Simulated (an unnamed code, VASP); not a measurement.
**Se in VASP and in the unnamed code**

File POSCAR:

```
Se
1.0
    4.4975921611      0.0000000000      0.0000000000
   -2.2487960806      3.8950290673      0.0000000000
    0.0000000000      0.0000000000      4.9960319036
Se
3
Direct
    0.2173721218      0.0000000000      0.1666666667
    0.0000000000      0.2173721218      0.8333333333
    0.7826278782      0.7826278782      0.5000000000
```

File INCAR.step1:

```
ALGO = Normal
EDIFF = 1E-4
ENCUT = 520
GGA = PE
ISMEAR = 0
LASPH = T
LCHARG = F
LREAL = F
LWAVE = T
NBANDS = 16
NELM = 60
PREC = Accurate
SIGMA = 0.02
```

INCAR.step2

```
ALGO = Normal
EDIFF = 1E-7
ENCUT = 520
ISIF = 2
ISMEAR = 0
ISTART = 1
LASPH = T
LCHARG = F
LMIXTAU = T
LREAL = F
LWAVE = F
METAGGA = R2SCAN
NBANDS = 16
NELM = 60
PREC = Accurate
SIGMA = 0.02
```

File KPOINTS:

```
k-points
0
Gamma
  6 6 6
```

Input for the unnamed code:

```yaml
crystal:
  lattice:
    - [4.4975921611, 0.0, 0.0]
    - [-2.2487960806, 3.8950290673, 0.0]
    - [0.0, 0.0, 4.9960319036]
  atoms:
    - { symbol: Se, position: [0.2173721218, 0.0, 0.1666666667] }
    - { symbol: Se, position: [0.0, 0.2173721218, 0.8333333333] }
    - { symbol: Se, position: [0.7826278782, 0.7826278782, 0.5] }
basis:
  ecutwfc: 500
kpoints:
  mp_grid: { grid: [6, 6, 6] }
  band_path:
    path:
      - [[0.0, 0.0, 0.0], [0.5, 0.0, 0.0], [0.33333333, 0.33333333, 0.0], [0.0, 0.0, 0.0], [0.0, 0.0, 0.5], [0.5, 0.0, 0.5], [0.33333333, 0.33333333, 0.5], [0.0, 0.0, 0.5]]
      - [[0.5, 0.0, 0.5], [0.5, 0.0, 0.0]]
      - [[0.33333333, 0.33333333, 0.5], [0.33333333, 0.33333333, 0.0]]
    npoints: 14
hamiltonian:
  xc: r2scan
scf:
  occupations: { method: gaussian, width: 0.02 }
  n_extra_bands: 7
output:
  forces: true
  stress: true
  eigenvalues: true
  populations: true
  dos: { projected: true, de: 0.02, nscf_kmesh: { grid: [9, 9, 9] } }
  bader: true
  write_density: true
  write_potential: true
  elf: true
  volumetric_format: npy
```

Alike in both runs: task single point; functional r2SCAN; k mesh 6 × 6 × 6; occupations gaussian, width 0.02 eV; no spin polarisation.

|  | VASP | unnamed code |
| --- | --- | --- |
| version | VASP 6.6.1 | unnamed code |
| potentials or method | VASP PAW PBE potentials, release 64 (Se) | scalar-relativistic, plane waves, PAW |
| plane-wave cutoff (eV) | 520 | 500 |
| valence electrons in the cell | 18 | 48 |

```csv
,VASP,unnamed code,unnamed code less VASP
gap on the k mesh at the Fermi level (eV),1.30,1.31,+0.010
least direct gap on the mesh (eV),1.56,1.57,+0.011
pressure (GPa),0.0,0.0,+0.03
"traceless stress, the component that is largest in VASP (GPa)",-0.05,-0.03,+0.019
```

VASP's potentials were made for PBE, not for r2SCAN. VASP's potentials hold 18 valence electrons a cell and the unnamed code's 48, so a difference there can come from the potentials and not from the codes.

Cost of the runs:

- unnamed code: 93 s of wall time on 1 thread of an Arm Neoverse V2, started by `dft run input.yaml --threads 1 --pin off --max-ram 2560MiB --backend cpu --events-out ev --progress --plain --runs-dir out`.

Each time is that of a single run on a shared host, so it is rough. A time includes anything else that the run computed. The unnamed code was a development build.
